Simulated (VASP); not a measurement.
A run of VASP 6.6.1 is set up as follows.

The input INCAR:

```
ALGO = Normal
EDIFF = 1E-6
ENCUT = 600
GGA = PE
GGA_COMPAT = F
ISIF = 2
ISMEAR = 0
LASPH = T
LCHARG = T
LELF = T
LREAL = F
LVHAR = T
LWAVE = F
NBANDS = 16
NELM = 120
PREC = Accurate
SIGMA = 0.2
```

KPOINTS

```
k-points
0
Gamma
  6 6 2
```

The input POSCAR:

```
Be2H3O
1.0
    2.7870810992      0.0000000000      0.0000000000
    0.0000000000      2.7870810992      0.0000000000
    0.0000000000      0.0000000000      5.6651501766
Be H O
2 3 1
Direct
    0.0000000000      0.0000000000      0.2493490878
    0.0000000000      0.0000000000      0.7506509122
    0.5000000000      0.5000000000      0.3168964962
    0.5000000000      0.5000000000      0.5000000000
    0.5000000000      0.5000000000      0.6831035038
    0.0000000000      0.0000000000      0.0000000000
```

Potentials or basis: VASP PAW PBE potentials, release 64 (Be, H, O).

Run with:

```console
$ cat potpaw_PBE.64/Be/POTCAR potpaw_PBE.64/H/POTCAR potpaw_PBE.64/O/POTCAR > POTCAR
$ mpirun -np 1 vasp_std > vasp.out
```

What does it give for the band gap on the k mesh?

Zero (an odd number of electrons rules out a gap without spin polarisation).

Predict the largest force.

0.021 eV/Å.

What does it give for the pressure?

0.3 GPa.

Stress tensor (GPa, compression positive):
```
 0.56  0.00  0.00
 0.00  0.56  0.00
 0.00  0.00 -0.21
```

Caveat: the k points lie up to 0.55 Å⁻¹ apart, too coarse for converged energies and pressures of a metal; an odd number of electrons without spin polarisation forces a metal; a magnetic or distorted state may lie lower.

The PBE single point behind this (6 atoms in its input) took 18 s on one MPI rank of Intel Xeon (Emerald Rapids). The host was shared with other jobs, which can slow a run.
